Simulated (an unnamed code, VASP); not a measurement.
MgTiC4N4 in VASP and in the unnamed code

```xyz
10
Lattice="6.2294 0.0000 0.0000 0.0000 6.2294 0.0000 0.0000 0.0000 6.2294" Properties=species:S:1:pos:R:3 pbc="T T T"
Mg    0.0000    0.0000    0.0000
Ti    3.1147    3.1147    3.1147
C     1.2585    1.2585    1.2585
C     1.2585    4.9709    4.9709
C     4.9709    1.2585    4.9709
C     4.9709    4.9709    1.2585
N     1.9363    1.9363    1.9363
N     1.9363    4.2930    4.2930
N     4.2930    1.9363    4.2930
N     4.2930    4.2930    1.9363
```

Alike in both runs: task single point; functional PBE; k mesh 2 × 2 × 2; occupations gaussian, width 0.1 eV; collinear spin.

|  | VASP | unnamed code |
| --- | --- | --- |
| version | VASP 6.6.1 | unnamed code |
| potentials or method | VASP PAW PBE potentials, release 64 (Mg_sv, Ti_sv, C, N) | scalar-relativistic, plane waves, PAW |
| plane-wave cutoff (eV) | 840 | 420 |
| valence electrons in the cell | 58 | 58 |

|  | VASP | unnamed code | unnamed code less VASP |
| --- | --- | --- | --- |
| gap on the k mesh at the Fermi level (eV) | 0.70 | 0.70 | 0.000 |
| least direct gap on the mesh (eV) | 0.90 | 0.90 | +0.001 |
| pressure (GPa) | 0.4 | 0.0 | -0.33 |
| rms of the force components (eV/Å) | 0.163 | 0.015 | -0.1480 |
| net moment per atom (μB) | 0.20 | 0.20 | 0.000 |
| size of the moment on the site where the two differ most (μB) | 1.33 | 1.03 | -0.300 |

Site moments also hang on the region over which each program counts them. Atom by atom the forces differ by 0.178 eV/Å (rms over components). One of these differences is far larger than is usual between the two programs; its cause wasn't traced.

The k mesh is coarse, so the values compare programs but aren't converged. Noted on VASP's run: the standard files for N, O and F lose accuracy on very short bonds.

Time and hardware:

|  | VASP | unnamed code |
| --- | --- | --- |
| wall time | not given | 5 s |
| run on | 1 core | 1 thread |
| processor | Intel Xeon Platinum 8488C (Sapphire Rapids) | Intel Xeon 6975P-C (Granite Rapids) |
| launch command | `mpirun -np 1 vasp_std > vasp.out` | `dft run input.yaml --threads 1 --pin off --max-ram 2560MiB --backend cpu --events-out ev --progress --plain --runs-dir out` |

Each time is that of a single run on a shared host, so it is rough. A time includes anything else that the run computed. The unnamed code was a development build.
